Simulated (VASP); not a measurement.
# Au (Fd-3m) in VASP: single point with PBEsol

Aim: the single point of Au with PBEsol.

Everything below comes from runs of VASP 6.6.1. Logs are shortened: lines on timing, memory, paths and dates and some standing lists are left out, and cuts for length are marked.

### Step 1. The cell of the first run

The structure is cubic, space group Fd-3m (No. 227). The conventional cell has a = 5.620 Å, b = 5.620 Å, c = 5.620 Å, α = 90.00°, β = 90.00°, γ = 90.00°. Within 3.2 Å of Au (site symmetry -43m) lie 4 Au at 2.43 Å.

This isn't the form of Au at room conditions, which is fcc.

### Step 2. Single point, PBEsol

The input, INCAR:

```
SYSTEM = Au
PREC = Accurate
ENCUT = 500
EDIFF = 1E-6
ISMEAR = -1
SIGMA = 0.1
LREAL = .False.
LASPH = .True.
NELM = 120
ALGO = Normal
ISIF = 2
LWAVE = .False.
LCHARG = .False.
GGA = PS
NBANDS = 18
GGA_COMPAT = .False.
```

The input, KPOINTS:

```
regular mesh
0
Gamma
  12 12 12
  0 0 0
```

The input, POSCAR:

```
Au
1.0
    0.0000000000      2.8098916117      2.8098916117
    2.8098916117      0.0000000000      2.8098916117
    2.8098916117      2.8098916117      0.0000000000
Au
2
Direct
   -0.1250000000     -0.1250000000     -0.1250000000
    0.1250000000      0.1250000000      0.1250000000
```

Potentials or basis: VASP PAW PBE potentials, release 64 (Au).

Command:

```sh
$ cat potpaw_PBE.64/Au/POTCAR > POTCAR
$ mpirun -np 1 vasp_std > vasp.out
```

OUTCAR:

```text
SYSTEM = Au
   PREC = Accurate
   ENCUT = 500
   EDIFF = 1E-6
   ISMEAR = -1
   LREAL = .False.
   LASPH = .True.
   NELM = 120
   ISIF = 2
   GGA = PS

 ion  position               nearest neighbor table
   1  0.875  0.875  0.875-   2 2.43   2 2.43   2 2.43   2 2.43
   2  0.125  0.125  0.125-   1 2.43   1 2.43   1 2.43   1 2.43

  LATTYP: Found a face centered cubic cell.
 ALAT       =     5.6197832234

  Lattice vectors:

 A1 = (   0.0000000000,   2.8098916117,   2.8098916117)
 A2 = (   2.8098916117,   0.0000000000,   2.8098916117)
 A3 = (   2.8098916117,   2.8098916117,   0.0000000000)

Analysis of symmetry for initial positions (statically):
=====================================================================
 Subroutine PRICEL returns:
 Original cell was already a primitive cell.

 Routine SETGRP: Setting up the symmetry group for a
 face centered cubic supercell.

 Subroutine GETGRP returns: Found 48 space group operations
 (whereof 12 operations were pure point group operations)
 out of a pool of 48 trial point group operations.

The static configuration has the point symmetry D_3d.
 The point group associated with its full space group is O_h .

Analysis of symmetry for dynamics (positions and initial velocities):
=====================================================================
 Subroutine PRICEL returns:
 Original cell was already a primitive cell.

 Routine SETGRP: Setting up the symmetry group for a
 face centered cubic supercell.

 Subroutine GETGRP returns: Found 48 space group operations
 (whereof 12 operations were pure point group operations)
 out of a pool of 48 trial point group operations.

The dynamic configuration has the point symmetry D_3d.
 The point group associated with its full space group is O_h .

 Subroutine INISYM returns: Found 48 space group operations
 (whereof 12 operations are pure point group operations),
 and found     1 'primitive' translations

----------------------------------------------------------------------------------------

                                     Primitive cell

  volume of cell :      44.3709

[... 80 lines left out ...]
   ISTART =      0    job   : 0-new  1-cont  2-samecut
   ICHARG =      2    charge: 1-file 2-atom 10-const
   ISPIN  =      1    spin polarized calculation?
   LNONCOLLINEAR =      F non collinear calculations
   LSORBIT =      F    spin-orbit coupling
   LASPH  =      T    aspherical Exc in radial PAW
   ENCUT  =  500.0 eV  36.75 Ry    6.06 a.u.   7.25  7.25  7.25*2*pi/ulx,y,z
   NELM   =    120;   NELMIN=  2; NELMDL= -5     # of ELM steps
   EDIFF  = 0.1E-05   stopping-criterion for ELM
   LREAL  =      F    real-space projection
   EDIFFG = 0.1E-04   stopping-criterion for IOM
   NSW    =      0    number of steps for IOM
   IBRION =     -1    ionic relax: 0-MD 1-quasi-New 2-CG
   NFREE  =      0    steps in history (QN), initial steepest desc. (CG)
   ISIF   =      2    stress and relaxation
   ISYM   =      2    0-nonsym 1-usesym 2-fastsym
   POTIM  = 0.5000    time-step for ionic-motion
   TEBEG  =    0.0;   TEEND  =   0.0 temperature during run
   PSTRESS=    0.0 pullay stress
   NELECT =      22.0000    total number of electrons
   NUPDOWN=      -1.0000    fix difference up-down
   EMIN   =  10.00;   EMAX   =-10.00  energy-range for DOS
   EFERMI =   0.00;   METHOD = LEGACY
   ISMEAR =    -1;   SIGMA  =   0.10  broadening in eV -4-tet -1-fermi 0-gaus
   EFERMI_NEDOS =   21; number of points for ismear=-14 and -15
   IALGO  =     38    algorithm
   IMIX   =      4    mixing-type and parameters
     AMIX     =   0.40;   BMIX     =  1.00
     AMIX_MAG =   1.60;   BMIX_MAG =  1.00
  volume/ion in A,a.u.               =      22.19       149.71
  Fermi-wavevector in a.u.,A,eV,Ry     =   1.295735  2.448584 22.843215  1.678929
  Thomas-Fermi vector in A             =   2.427236
   LORBIT       =      0    0 simple, 1 ext, 2 COOP (PROOUT), +10 PAW based schemes
   GGA     = PS    functional components
   LHFCALC =     F    Hartree Fock is set to
   AEXX    =    0.0000 exact exchange contribution
   IVDW    =     0    specifies the selected vdW correction
   LEPSILON=     F    determine dielectric tensor
   LRPA    =     F    only Hartree local field effects (RPA)
 non-spin polarized calculation
  energy-cutoff  :      500.00
  volume of cell :       44.37
 maximum number of plane-waves:      1158
 NGX is ok and might be reduce to    30

 number of electron      21.9999996 magnetization

 Free energy of the ion-electron system (eV)
  ---------------------------------------------------
  ext. energy  EPLUGINS =         0.00000000
  ---------------------------------------------------
  free energy    TOTEN  =        -5.32450627 eV

  energy without entropy =       -5.29421788  energy(sigma->0) =       -5.30936207

 E-fermi :   5.6163     XC(G=0): -10.9955

 val. band max:        5.6072975467   @ k =  -0.4167   0.2500   0.0833
 cond. band min:       5.6164032227   @ k =  -0.4167   0.1667   0.0000
 fundamental gap:      0.0091056761
 Fermi energy:         5.6162523956

 k-point     1 :       0.0000    0.0000    0.0000
  band No.  band energies     occupation
      1      -2.2815      2.00000
      2       0.0074      2.00000
      3       0.0074      2.00000
      4       0.1267      2.00000
      5       0.1267      2.00000
      6       0.1267      2.00000
[... 481 lines left out ...]
      5       0.5530      2.00000
      6       0.8556      2.00000
[... 10 lines left out ...]
     17      19.8755      0.00000
     18      20.9198      0.00000

 [... further k-points ...]

------------------------ aborting loop because EDIFF is reached ----------------------------------------

  FORCE on cell =-STRESS in cart. coord.  units (eV):
  Direction    XX          YY          ZZ          XY          YZ          ZX
  --------------------------------------------------------------------------------------
  -------------------------------------------------------------------------------------
  Total        7.1264930      7.1264930      7.1264930      0.0000000      0.0000000     -0.0000000
  in kB      257.3284157    257.3284157    257.3284157      0.0000000      0.0000000     -0.0000000
  external PRESSURE =     257.3284157 kB  Pullay stress =       0.0000000 kB

 VOLUME and BASIS-vectors are now :
 -----------------------------------------------------------------------------
  energy-cutoff  :      500.00
  volume of cell :       44.37
      direct lattice vectors                 reciprocal lattice vectors
     0.000000000  2.809891612  2.809891612    -0.177942807  0.177942807  0.177942807
     2.809891612  0.000000000  2.809891612     0.177942807 -0.177942807  0.177942807
     2.809891612  2.809891612  0.000000000     0.177942807  0.177942807 -0.177942807

 POSITION                                       TOTAL-FORCE (eV/Angst)
 -----------------------------------------------------------------------------------
      4.91731      4.91731      4.91731        -0.000000     -0.000000     -0.000000
      0.70247      0.70247      0.70247         0.000000      0.000000      0.000000
 -----------------------------------------------------------------------------------
    total drift:                               -0.000000      0.000000      0.000000

  FREE ENERGIE OF THE ION-ELECTRON SYSTEM (eV)
  ---------------------------------------------------
  free  energy   TOTEN  =        -5.3245062693 eV

  energy  without entropy=       -5.2942178791  energy(sigma->0) =       -5.30936207
```

stdout:

```text
POSCAR found type information on POSCAR Au
 POSCAR found :  1 types and       2 ions
 scaLAPACK will be used
 -----------------------------------------------------------------------------
|                                                                             |
|                                                                             |
|     You enforced a specific xc type in the INCAR file but a different       |
|     I HOPE YOU KNOW WHAT YOU ARE DOING!                                     |
|                                                                             |
 -----------------------------------------------------------------------------

 LDA part: xc-table for (Slater+PW92), standard interpolation
 POSCAR, INCAR and KPOINTS ok, starting setup
 FFT: planning ... GRIDC
 FFT: planning ... GRID_SOFT
 FFT: planning ... GRID
 WAVECAR not read
 entering main loop
```

It took 38 s on 1 thread of Intel Xeon 8481C, shared host; peak memory 0.2 GiB.

Results:

```
Free energy            : -5.3245 eV
Pressure               : 25.7 GPa
Band gap on the k mesh : zero (bands 11 and 12 overlap by 0.66 eV)
```

Levels at points of the mesh, in eV from the Fermi level:
```tsv
k point	band 7	band 8	band 9	band 10	band 11	band 12	band 13	band 14	band 15	band 16
(0.00, 0.00, 0.00)	-2.92	-2.92	-2.92	-1.22	-1.22	10.42	10.49	11.52	11.52	11.52
(0.50, 0.00, 0.00)	-2.47	-2.47	-1.92	-1.52	-1.52	-0.19	7.77	7.77	9.81	11.22
(0.50, 0.50, 0.00)	-3.58	-3.58	-1.26	-1.26	0.45	0.45	3.58	3.58	9.06	9.06
```

Caveat: the cell stands under pressure; the PAW data sets were made with another functional, which shifts forces and pressure a little; spin-orbit coupling is left out, which moves the levels of the heavy elements.
